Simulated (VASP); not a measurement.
# Bi2TeSe2 (P1) in VASP: single point with PBE

Aim: the single point of Bi2TeSe2 with PBE.

Program: VASP 6.6.1. These are calculated values, not measurements. Logs are shortened: lines on timing, memory, paths and dates and some standing lists are left out, and cuts for length are marked.

## Step 1: The cell of the first run

The typed cell holds 5 atoms: a = 4.221 Å, b = 4.148 Å, c = 10.478 Å, α = 76.96°, β = 102.47°, γ = 121.58°.

## Step 2: Single point, PBE

INCAR

```
  ALGO = Normal
  EDIFF = 1E-6
  ENCUT = 400
  GGA = PE
  GGA_COMPAT = False
  ISIF = 2
  ISMEAR = 1
  LASPH = True
  LCHARG = True
  LELF = True
  LREAL = False
  LVHAR = True
  LWAVE = False
  NBANDS = 32
  NELM = 120
  PREC = Accurate
  SIGMA = 0.0895
```

KPOINTS

```
k-points
0
Gamma
  4 4 2
```

POSCAR

```
Bi2TeSe2
1.0
    4.2211120000     -0.0361730000     -0.0276040000
   -2.1418830000      3.5518880000      0.0514870000
   -2.1850910000      1.2970550000     10.1655050000
Bi Se Te
2 2 1
Direct
    0.4314815085      0.6369972306      0.1902896648
    0.6282930896      0.4600067700      0.8024923537
    0.2007524714      0.8036770824      0.6260033957
    0.8382787845      0.2440494102      0.3514761417
    0.0366064756      1.0072834729      0.0109664479
```

Potentials or basis: VASP PAW PBE potentials, release 64 (Bi_d, Se, Te).

On the command line:

```bash
cat potpaw_PBE.64/Bi_d/POTCAR potpaw_PBE.64/Se/POTCAR potpaw_PBE.64/Te/POTCAR > POTCAR
mpirun -np 1 vasp_std > vasp.out
```

OUTCAR:

```text
EDIFF = 1E-6
   ENCUT = 400
   GGA = PE
   ISIF = 2
   ISMEAR = 1
   LASPH = True
   LREAL = False
   NELM = 120
   PREC = Accurate

 ion  position               nearest neighbor table
   1  0.431  0.637  0.190-   4 2.84   4 2.88   5 2.95   4 2.98   5 3.01   5 3.07
   2  0.628  0.460  0.802-   3 2.90   3 2.96   5 3.07   3 3.13   5 3.18   5 3.34
   3  0.201  0.804  0.626-   2 2.90   2 2.96   2 3.13
   4  0.838  0.244  0.351-   1 2.84   1 2.88   1 2.98
   5  0.037  0.007  0.011-   1 2.95   1 3.01   2 3.07   1 3.07   2 3.18   2 3.34

  LATTYP: Found a triclinic cell.
 ALAT       =     4.1480383390
 B/A-ratio  =     0.9847081486
 C/A-ratio  =     2.5260821158
 COS(alpha) =     0.0060643888
 COS(beta)  =     0.2257160009
 COS(gamma) =     0.4742453850

  Lattice vectors:

 A1 = (   2.1418830000,  -3.5518880000,  -0.0514870000)
 A2 = (  -2.0792290000,  -3.5157150000,  -0.0238830000)
 A3 = (   2.1850910000,  -1.2970550000, -10.1655050000)

Analysis of symmetry for initial positions (statically):
=====================================================================
 Subroutine PRICEL returns:
 Original cell was already a primitive cell.

 Routine SETGRP: Setting up the symmetry group for a
 triclinic supercell.

 Subroutine GETGRP returns: Found  1 space group operations
 (whereof  1 operations were pure point group operations)
 out of a pool of  2 trial point group operations.

The static configuration has the point symmetry C_1 .

Analysis of symmetry for dynamics (positions and initial velocities):
=====================================================================
 Subroutine PRICEL returns:
 Original cell was already a primitive cell.

 Routine SETGRP: Setting up the symmetry group for a
 triclinic supercell.

 Subroutine GETGRP returns: Found  1 space group operations
 (whereof  1 operations were pure point group operations)
 out of a pool of  2 trial point group operations.

The dynamic configuration has the point symmetry C_1 .

 Subroutine INISYM returns: Found  1 space group operations
 (whereof  1 operations are pure point group operations),
 and found     1 'primitive' translations

----------------------------------------------------------------------------------------

                                     Primitive cell

  volume of cell :     151.2076

  direct lattice vectors                    reciprocal lattice vectors
     4.221112000 -0.036173000 -0.027604000     0.238347514  0.143252189  0.032955081
    -2.141883000  3.551888000  0.051487000     0.002195081  0.283381392 -0.035685861
    -2.185091000  1.297055000 10.165505000     0.000636105 -0.001046296  0.098642128

  length of vectors
     4.221357244  4.148038339 10.478285464     0.280029935  0.285627926  0.098649728

  position of ions in fractional coordinates (direct lattice)
     0.431481508  0.636997231  0.190289665
     0.628293090  0.460006770  0.802492354
     0.200752471  0.803677082  0.626003396
     0.838278784  0.244049410  0.351476142
     0.036606476  0.007283473  0.010966448

  ion indices of the primitive-cell ions
   primitive index   ion index
                 1           1
                 2           2
                 3           3
                 4           4
                 5           5

----------------------------------------------------------------------------------------

 KPOINTS: k-points

Automatic generation of k-mesh.
 Grid dimensions read from file:
 generate k-points for:    4    4    2

 Generating k-lattice:

  Cartesian coordinates                     Fractional coordinates (reciprocal lattice)
     0.059586879  0.035813047  0.008238770     0.250000000  0.000000000  0.000000000
     0.000548770  0.070845348 -0.008921465     0.000000000  0.250000000  0.000000000
     0.000318052 -0.000523148  0.049321064    -0.000000000  0.000000000  0.500000000

  Length of vectors
     0.070007484  0.071406982  0.049324864

  Shift w.r.t. Gamma in fractional coordinates (k-lattice)
     0.000000000  0.000000000  0.000000000

 Subroutine IBZKPT returns following result:
 ===========================================

 Found     20 irreducible k-points:

 Following reciprocal coordinates:
            Coordinates               Weight
  0.000000  0.000000  0.000000      1.000000
  0.250000  0.000000 -0.000000      2.000000
  0.500000  0.000000 -0.000000      1.000000
 -0.000000  0.250000  0.000000      2.000000
  0.250000  0.250000  0.000000      2.000000
  0.500000  0.250000 -0.000000      2.000000
[... 12 lines left out ...]
  0.250000  0.500000  0.500000      2.000000
  0.500000  0.500000  0.500000      1.000000
   k-points           NKPTS =     20   k-points in BZ     NKDIM =     20   number of bands    NBANDS=     32
   number of dos      NEDOS =    301   number of ions     NIONS =      5
   total plane-waves  NPLWV =  54880
   dimension x,y,z NGX =    28 NGY =   28 NGZ =   70
   dimension x,y,z NGXF=    56 NGYF=   56 NGZF=  140
   ions per type =               2   2   1
   NGX,Y,Z   is equivalent  to a cutoff of  11.03, 11.22, 11.11 a.u.
   NGXF,Y,Z  is equivalent  to a cutoff of  22.05, 22.44, 22.21 a.u.
 SYSTEM =  unknown system
   PREC   = accura    normal or accurate (medium, high low for compatibility)
   ISTART =      0    job   : 0-new  1-cont  2-samecut
   ICHARG =      2    charge: 1-file 2-atom 10-const
   ISPIN  =      1    spin polarized calculation?
   LNONCOLLINEAR =      F non collinear calculations
   LSORBIT =      F    spin-orbit coupling
   LASPH  =      T    aspherical Exc in radial PAW
   ENCUT  =  400.0 eV  29.40 Ry    5.42 a.u.   6.88  6.76 17.09*2*pi/ulx,y,z
   NELM   =    120;   NELMIN=  2; NELMDL= -5     # of ELM steps
   EDIFF  = 0.1E-05   stopping-criterion for ELM
   LREAL  =      F    real-space projection
   EDIFFG = 0.1E-04   stopping-criterion for IOM
   NSW    =      0    number of steps for IOM
   IBRION =     -1    ionic relax: 0-MD 1-quasi-New 2-CG
   NFREE  =      0    steps in history (QN), initial steepest desc. (CG)
   ISIF   =      2    stress and relaxation
   ISYM   =      2    0-nonsym 1-usesym 2-fastsym
   POTIM  = 0.5000    time-step for ionic-motion
   TEBEG  =    0.0;   TEEND  =   0.0 temperature during run
   PSTRESS=    0.0 pullay stress
   NELECT =      48.0000    total number of electrons
   NUPDOWN=      -1.0000    fix difference up-down
   EMIN   =  10.00;   EMAX   =-10.00  energy-range for DOS
   EFERMI =   0.00;   METHOD = LEGACY
   ISMEAR =     1;   SIGMA  =   0.09  broadening in eV -4-tet -1-fermi 0-gaus
   EFERMI_NEDOS =   21; number of points for ismear=-14 and -15
   IALGO  =     38    algorithm
   IMIX   =      4    mixing-type and parameters
     AMIX     =   0.40;   BMIX     =  1.00
     AMIX_MAG =   1.60;   BMIX_MAG =  1.00
  volume/ion in A,a.u.               =      30.24       204.08
  Fermi-wavevector in a.u.,A,eV,Ry     =   1.116771  2.110391 16.968873  1.247177
  Thomas-Fermi vector in A             =   2.253388
   LORBIT       =      0    0 simple, 1 ext, 2 COOP (PROOUT), +10 PAW based schemes
   GGA     = PE    functional components
   LHFCALC =     F    Hartree Fock is set to
   AEXX    =    0.0000 exact exchange contribution
   IVDW    =     0    specifies the selected vdW correction
   LEPSILON=     F    determine dielectric tensor
   LRPA    =     F    only Hartree local field effects (RPA)
 non-spin polarized calculation
 Methfessel and Paxton  Order N= 1 SIGMA  =   0.09
  energy-cutoff  :      400.00
  volume of cell :      151.21
 maximum number of plane-waves:      2760
   NGX = 13   NGY = 13   NGZ = 35

 number of electron      47.9999993 magnetization

 Free energy of the ion-electron system (eV)
  ---------------------------------------------------
  ext. energy  EPLUGINS =         0.00000000
  ---------------------------------------------------
  free energy    TOTEN  =       -18.85729766 eV

  energy without entropy =      -18.85746015  energy(sigma->0) =      -18.85735182

 E-fermi :   5.3670     XC(G=0):  -9.3942

 val. band max:        5.2916683034   @ k =   0.0000   0.0000   0.0000
 cond. band min:       5.9480078082   @ k =   0.0000   0.0000   0.0000
 fundamental gap:      0.6563395049
 Fermi energy:         5.3670075968

 k-point     1 :       0.0000    0.0000    0.0000
  band No.  band energies     occupation
      1     -17.8955      2.00000
      2     -17.8935      2.00000
      3     -17.8778      2.00000
      4     -17.8629      2.00000
      5     -17.8571      2.00000
      6     -17.7910      2.00000
[... 24 lines left out ...]
     31      10.4607      0.00000
     32      11.3943      0.00000

 k-point     2 :       0.2500    0.0000   -0.0000
  band No.  band energies     occupation
      1     -17.8978      2.00000
      2     -17.8848      2.00000
      3     -17.8767      2.00000
      4     -17.8634      2.00000
      5     -17.8569      2.00000
      6     -17.7947      2.00000
[... 24 lines left out ...]
     31       9.7370      0.00000
     32      11.4172      0.00000

 k-point     3 :       0.5000    0.0000   -0.0000
  band No.  band energies     occupation
      1     -17.9025      2.00000
      2     -17.8868      2.00000
      3     -17.8677      2.00000
      4     -17.8656      2.00000
      5     -17.8499      2.00000
      6     -17.8053      2.00000
[... 24 lines left out ...]
     31       9.8347      0.00000
     32      10.6398      0.00000

 k-point     4 :      -0.0000    0.2500    0.0000
  band No.  band energies     occupation
      1     -17.8973      2.00000
      2     -17.8812      2.00000
      3     -17.8779      2.00000
      4     -17.8632      2.00000
      5     -17.8588      2.00000
      6     -17.7916      2.00000
[... 514 lines left out ...]
     31      10.4414      0.00000
     32      11.5723      0.00000

 k-point    19 :       0.2500    0.5000    0.5000
  band No.  band energies     occupation
      1     -17.8962      2.00000
      2     -17.8805      2.00000
      3     -17.8731      2.00000
      4     -17.8653      2.00000
      5     -17.8568      2.00000
      6     -17.8002      2.00000
[... 24 lines left out ...]
     31      10.5363      0.00000
     32      10.9303      0.00000

 k-point    20 :       0.5000    0.5000    0.5000
  band No.  band energies     occupation
      1     -17.9020      2.00000
      2     -17.8832      2.00000
      3     -17.8709      2.00000
      4     -17.8678      2.00000
      5     -17.8499      2.00000
      6     -17.8125      2.00000
[... 24 lines left out ...]
     31       9.7502      0.00000
     32      10.9630      0.00000

------------------------ aborting loop because EDIFF is reached ----------------------------------------

  FORCE on cell =-STRESS in cart. coord.  units (eV):
  Direction    XX          YY          ZZ          XY          YZ          ZX
  --------------------------------------------------------------------------------------
  -------------------------------------------------------------------------------------
  Total        3.4759953      4.3622553      2.3721929      0.7565242     -0.7517934     -1.0028168
  in kB       36.8312251     46.2219291     25.1354691      8.0160389     -7.9659123    -10.6257254
  external PRESSURE =      36.0628744 kB  Pullay stress =       0.0000000 kB

 VOLUME and BASIS-vectors are now :
 -----------------------------------------------------------------------------
  energy-cutoff  :      400.00
  volume of cell :      151.21
      direct lattice vectors                 reciprocal lattice vectors
     4.221112000 -0.036173000 -0.027604000     0.238347514  0.143252189  0.032955081
    -2.141883000  3.551888000  0.051487000     0.002195081  0.283381392 -0.035685861
    -2.185091000  1.297055000 10.165505000     0.000636105 -0.001046296  0.098642128

 POSITION                                       TOTAL-FORCE (eV/Angst)
 -----------------------------------------------------------------------------------
      0.04116      2.49375      1.95528         0.253138     -0.045710      1.927290
     -0.08670      2.65204      8.16408        -0.051932     -0.378813     -1.684445
     -2.24186      3.65927      6.39948         0.256046      0.221465      1.190300
      2.24774      1.29240      3.56236        -0.224459     -0.202726     -0.185183
      0.11496      0.03877      0.11084        -0.232794      0.405784     -1.247962
 -----------------------------------------------------------------------------------
    total drift:                               -0.000210      0.000778     -0.000557

  FREE ENERGIE OF THE ION-ELECTRON SYSTEM (eV)
  ---------------------------------------------------
  free  energy   TOTEN  =       -18.8572976561 eV

  energy  without entropy=      -18.8574601515  energy(sigma->0) =      -18.85735182
```

Wall time 62 s (1 thread of Intel Xeon (Emerald Rapids), shared host); peak memory 0.25 GiB.

Results:

| Item | Value |
| --- | --- |
| Free energy | -18.8573 eV |
| Pressure | 3.6 GPa |
| Largest force | 1.944 eV/Å |
| Band gap on the k mesh | 0.66 eV |

Forces on the atoms (eV/Å):
```
Bi   0.253 -0.046  1.927
Bi  -0.052 -0.379 -1.684
Se   0.256  0.221  1.190
Se  -0.224 -0.203 -0.185
Te  -0.233  0.406 -1.248
```

Caveat: the k points lie up to 0.44 Å⁻¹ apart; spin-orbit coupling is left out, which moves the levels of the heavy elements; forces of over 1 eV/Å act on the atoms, so gaps and moduli don't describe the material at rest. A k mesh can miss the band edges.
